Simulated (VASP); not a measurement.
# Mn2VSe4 (C2/m) in VASP: single point with PBE

Aim: the single point of Mn2VSe4 with PBE.

Everything below comes from runs of VASP 6.6.1. Logs are shortened: lines on timing, memory, paths and dates and some standing lists are left out, and cuts for length are marked.

**1. The cell of the first run**

It takes space group C2/m (No. 12, monoclinic). Conventional cell: a = 13.186 Å, b = 3.327 Å, c = 6.115 Å, α = 90.00°, β = 114.68°, γ = 90.00°. Se (site symmetry m) has 2 V at 2.47 Å and 3 Mn at 2.62 to 2.69 Å and 12 Se at 3.33 to 3.77 Å within 3.8 Å. Within 3.6 Å of Se (site symmetry m) lie 3 Mn at 2.45 to 2.46 Å and 1 V at 2.51 Å and 9 Se at 3.11 to 3.54 Å. Within 3.4 Å of V (site symmetry 2/m) lie 6 Se at 2.47 to 2.51 Å and 2 Mn at 3.11 Å and 2 V at 3.33 Å. Within 3.4 Å of Mn (site symmetry m) lie 6 Se at 2.45 to 2.69 Å and 4 Mn at 2.92 to 3.33 Å and 1 V at 3.11 Å.

**2. Single point, PBE**

INCAR

```
ALGO = Normal
EDIFF = 1E-6
ENCUT = 520
GGA = PE
ISIF = 2
ISMEAR = -1
LASPH = True
LCHARG = False
LREAL = False
LWAVE = False
NBANDS = 40
NELM = 60
PREC = Accurate
SIGMA = 0.1
```

KPOINTS

```
k-points
0
Gamma
  7 4 7
```

POSCAR

```
Mn2VSe4
1.0
    0.0000000000      3.3265470000      0.0000000000
    6.1154600000      0.0000000000      0.0000000000
   -2.7532110000      1.6632740000     -5.9905400000
Se V Mn
4 1 2
Direct
    0.3675000000      0.9726000000      0.2650000000
    0.6325000000      0.0274000000      0.7350000000
    0.8938000000      0.4493000000      0.2124000000
    0.1062000000      0.5507000000      0.7876000000
    0.0000000000      0.0000000000      0.0000000000
    0.2561000000      0.6904000000      0.4878000000
    0.7439000000      0.3096000000      0.5122000000
```

Potentials or basis: VASP PAW PBE potentials, release 64 (Se, V_sv, Mn_pv).

The run is started by

```bash
$ cat potpaw_PBE.64/Se/POTCAR potpaw_PBE.64/V_sv/POTCAR potpaw_PBE.64/Mn_pv/POTCAR > POTCAR
$ mpirun -np 1 vasp_std > vasp.out
```

OUTCAR:

```text
EDIFF = 1E-6
   ENCUT = 520
   GGA = PE
   ISIF = 2
   ISMEAR = -1
   LASPH = True
   LREAL = False
   NELM = 60
   PREC = Accurate

 ion  position               nearest neighbor table
   1  0.367  0.973  0.265-   5 2.47   5 2.47   7 2.62   7 2.62   6 2.69
   2  0.633  0.027  0.735-   5 2.47   5 2.47   6 2.62   6 2.62   7 2.69
   3  0.894  0.449  0.212-   6 2.45   6 2.45   7 2.46   5 2.51
   4  0.106  0.551  0.788-   7 2.45   7 2.45   6 2.46   5 2.51
   5  0.000  0.000  0.000-   2 2.47   1 2.47   2 2.47   1 2.47   4 2.51   3 2.51
   6  0.256  0.690  0.488-   3 2.45   3 2.45   4 2.46   2 2.62   2 2.62   1 2.69   7 2.92   7 2.92

   7  0.744  0.310  0.512-   4 2.45   4 2.45   3 2.46   1 2.62   1 2.62   2 2.69   6 2.92   6 2.92

  LATTYP: Found a base centered monoclinic cell.
 ALAT       =    13.1858621716
 B/A-ratio  =     0.2522813417
 C/A-ratio  =     0.4637891645
 COS(beta)  =    -0.4176004518

  Lattice vectors:

 A1 = (  -2.7532110000,  -1.6632730000,  -5.9905400000)
 A2 = (  -2.7532110000,   1.6632740000,  -5.9905400000)
 A3 = (   6.1154600000,   0.0000000000,   0.0000000000)

Analysis of symmetry for initial positions (statically):
=====================================================================
 Subroutine PRICEL returns:
 Original cell was already a primitive cell.

 Routine SETGRP: Setting up the symmetry group for a
 base centered monoclinic supercell.

 Subroutine GETGRP returns: Found  4 space group operations
 (whereof  4 operations were pure point group operations)
 out of a pool of  4 trial point group operations.

The static configuration has the point symmetry C_2h.

Analysis of symmetry for dynamics (positions and initial velocities):
=====================================================================
 Subroutine PRICEL returns:
 Original cell was already a primitive cell.

 Routine SETGRP: Setting up the symmetry group for a
 base centered monoclinic supercell.

 Subroutine GETGRP returns: Found  4 space group operations
 (whereof  4 operations were pure point group operations)
 out of a pool of  4 trial point group operations.

The dynamic configuration has the point symmetry C_2h.

 Subroutine INISYM returns: Found  4 space group operations
 (whereof  4 operations are pure point group operations),
 and found     1 'primitive' translations

----------------------------------------------------------------------------------------

                                     Primitive cell

  volume of cell :     121.8677
[... 104 lines left out ...]
   NFREE  =      0    steps in history (QN), initial steepest desc. (CG)
   ISIF   =      2    stress and relaxation
   ISYM   =      2    0-nonsym 1-usesym 2-fastsym
   POTIM  = 0.5000    time-step for ionic-motion
   TEBEG  =    0.0;   TEEND  =   0.0 temperature during run
   PSTRESS=    0.0 pullay stress
   NELECT =      63.0000    total number of electrons
   NUPDOWN=      -1.0000    fix difference up-down
   EMIN   =  10.00;   EMAX   =-10.00  energy-range for DOS
   EFERMI =   0.00;   METHOD = LEGACY
   ISMEAR =    -1;   SIGMA  =   0.10  broadening in eV -4-tet -1-fermi 0-gaus
   EFERMI_NEDOS =   21; number of points for ismear=-14 and -15
   IALGO  =     38    algorithm
   IMIX   =      4    mixing-type and parameters
     AMIX     =   0.40;   BMIX     =  1.00
     AMIX_MAG =   1.60;   BMIX_MAG =  1.00
  volume/ion in A,a.u.               =      17.41       117.49
  Fermi-wavevector in a.u.,A,eV,Ry     =   1.313889  2.482891 23.487805  1.726305
  Thomas-Fermi vector in A             =   2.444180
   LORBIT       =      0    0 simple, 1 ext, 2 COOP (PROOUT), +10 PAW based schemes
   GGA     = PE    functional components
   LHFCALC =     F    Hartree Fock is set to
   AEXX    =    0.0000 exact exchange contribution
   IVDW    =     0    specifies the selected vdW correction
   LEPSILON=     F    determine dielectric tensor
   LRPA    =     F    only Hartree local field effects (RPA)
 non-spin polarized calculation
  energy-cutoff  :      520.00
  volume of cell :      121.87
 maximum number of plane-waves:      3314
 NGX is ok and might be reduce to    28
   NGX = 13   NGY = 23   NGZ = 25

 number of electron      62.9999998 magnetization

 Free energy of the ion-electron system (eV)
  ---------------------------------------------------
  ext. energy  EPLUGINS =         0.00000000
  ---------------------------------------------------
  free energy    TOTEN  =       -43.16549905 eV

  energy without entropy =      -42.80964134  energy(sigma->0) =      -42.98757020

 E-fermi :   6.8175     XC(G=0): -11.1170

 val. band max:        6.8134444279   @ k =   0.4286   0.5000  -0.0000
 cond. band min:       6.8226252726   @ k =  -0.4286   0.5000   0.1429
 fundamental gap:      0.0091808447
 Fermi energy:         6.8174966543

 k-point     1 :       0.0000    0.0000    0.0000
  band No.  band energies     occupation
      1     -57.6603      2.00000
      2     -41.2778      2.00000
      3     -41.2743      2.00000
      4     -41.1932      2.00000
      5     -41.1728      2.00000
      6     -41.1347      2.00000
[... 1021 lines left out ...]
     39       8.7885      0.00000
     40       9.3916      0.00000

 [... further k-points ...]

------------------------ aborting loop because EDIFF is reached ----------------------------------------

  FORCE on cell =-STRESS in cart. coord.  units (eV):
  Direction    XX          YY          ZZ          XY          YZ          ZX
  --------------------------------------------------------------------------------------
  -------------------------------------------------------------------------------------
  Total       -2.7372276     -2.7072537     -6.9193676     -0.0000001      0.0000006      0.6612588
  in kB      -35.9859293    -35.5918671    -90.9679104     -0.0000007      0.0000076      8.6934722
  external PRESSURE =     -54.1819022 kB  Pullay stress =       0.0000000 kB

 VOLUME and BASIS-vectors are now :
 -----------------------------------------------------------------------------
  energy-cutoff  :      520.00
  volume of cell :      121.87
      direct lattice vectors                 reciprocal lattice vectors
     0.000000000  3.326547000  0.000000000     0.000000000  0.300612016  0.083464955
     6.115460000  0.000000000  0.000000000     0.163519997  0.000000000 -0.075152666
    -2.753211000  1.663274000 -5.990540000     0.000000000  0.000000000 -0.166929859

 POSITION                                       TOTAL-FORCE (eV/Angst)
 -----------------------------------------------------------------------------------
      5.21830      1.66327     -1.58749        -0.346888      0.000000     -1.193857
     -1.85605      3.32655     -4.40305         0.346888     -0.000000      1.193857
      2.16289      3.32655     -1.27239        -0.220006      0.000000     -1.317540
      1.19935      1.66327     -4.71815         0.220006     -0.000000      1.317540
      0.00000      0.00000      0.00000         0.000000      0.000000      0.000000
      2.87910      1.66327     -2.92219        -0.728094     -0.000000      0.017014
      0.48315      3.32655     -3.06835         0.728094      0.000000     -0.017014
 -----------------------------------------------------------------------------------
    total drift:                               -0.000000      0.000000     -0.000000

  FREE ENERGIE OF THE ION-ELECTRON SYSTEM (eV)
  ---------------------------------------------------
  free  energy   TOTEN  =       -43.1654990517 eV

  energy  without entropy=      -42.8096413393  energy(sigma->0) =      -42.98757020
```

OSZICAR:

```text
N       E                     dE             d eps       ncg     rms          rms(c)
DAV:   1     0.696711249955E+03    0.69671E+03   -0.32219E+04  5184   0.164E+03
DAV:   2     0.195406248744E+02   -0.67717E+03   -0.65135E+03  4968   0.471E+02
DAV:   3    -0.457316065904E+02   -0.65272E+02   -0.62057E+02  6360   0.135E+02
DAV:   4    -0.481613950548E+02   -0.24298E+01   -0.23918E+01  5528   0.236E+01
DAV:   5    -0.482019044973E+02   -0.40509E-01   -0.40441E-01  5592   0.358E+00    0.261E+01
DAV:   6    -0.627665438108E+02   -0.14565E+02   -0.11607E+02  5392   0.747E+01    0.507E+01
DAV:   7    -0.485396996055E+02    0.14227E+02   -0.69857E+01  5992   0.775E+01    0.336E+01
DAV:   8    -0.441953079018E+02    0.43444E+01   -0.45930E+01  6360   0.390E+01    0.119E+01
DAV:   9    -0.433217729753E+02    0.87353E+00   -0.25186E+00  5480   0.837E+00    0.443E+00
DAV:  10    -0.431684910053E+02    0.15328E+00   -0.49062E-01  6240   0.441E+00    0.135E+00
DAV:  11    -0.431649612929E+02    0.35297E-02   -0.30253E-02  5416   0.996E-01    0.608E-01
DAV:  12    -0.431655663514E+02   -0.60506E-03   -0.71970E-03  6288   0.533E-01    0.237E-01
DAV:  13    -0.431654594823E+02    0.10687E-03   -0.95527E-04  5264   0.211E-01    0.686E-02
DAV:  14    -0.431655069097E+02   -0.47427E-04   -0.14178E-04  6144   0.653E-02    0.445E-02
DAV:  15    -0.431654983596E+02    0.85502E-05   -0.59417E-05  6408   0.496E-02    0.204E-02
DAV:  16    -0.431654990517E+02   -0.69217E-06   -0.48152E-06  4824   0.141E-02
   1 F= -.43165499E+02 E0= -.42987570E+02  d E =-.355858E+00
```

stdout:

```text
POSCAR found type information on POSCAR SeV Mn
 POSCAR found :  3 types and       7 ions
 scaLAPACK will be used
 LDA part: xc-table for (Slater+PW92), standard interpolation
 POSCAR, INCAR and KPOINTS ok, starting setup
 FFT: planning ... GRIDC
 FFT: planning ... GRID_SOFT
 FFT: planning ... GRID
 WAVECAR not read
 entering main loop
```

It took 3.4 min on 1 thread of AMD EPYC 9R45 (Zen 5), shared host; peak memory 0.4 GiB.

Results:

| Quantity | Value |
| --- | --- |
| Free energy | -43.1655 eV |
| Pressure | -5.4 GPa |
| Largest force | 1.336 eV/Å |
| Band gap on the k mesh | zero (an odd number of electrons rules out a gap without spin polarisation) |

Forces on the atoms (eV/Å):
```
Se  -0.347  0.000 -1.194
Se   0.347  0.000  1.194
Se  -0.220  0.000 -1.318
Se   0.220  0.000  1.318
V    0.000  0.000  0.000
Mn  -0.728  0.000  0.017
Mn   0.728  0.000 -0.017
```

Stress tensor (GPa, compression positive):
```
-3.60  0.00  0.87
 0.00 -3.56  0.00
 0.87  0.00 -9.10
```

Levels at points of the mesh, in eV from the Fermi level:
```tsv
k point	band 27	band 28	band 29	band 30	band 31	band 32	band 33	band 34	band 35	band 36
(0.00, 0.00, 0.00)	-0.86	-0.82	-0.71	-0.60	-0.38	-0.16	0.25	0.32	0.39	1.31
(0.00, 0.50, 0.00)	-1.33	-0.91	-0.83	-0.52	-0.49	-0.14	0.20	0.54	0.62	1.23
```

Caveat: the cell stands under tension; the run has no spin polarisation; semilocal functionals often make such compounds metallic where correlation or magnetic order opens a gap, which also shifts bond lengths; forces of over 1 eV/Å act on the atoms, so gaps and moduli don't describe the material at rest. Spin polarisation is off, so any magnetic state and its effect on volume and gap are missing.
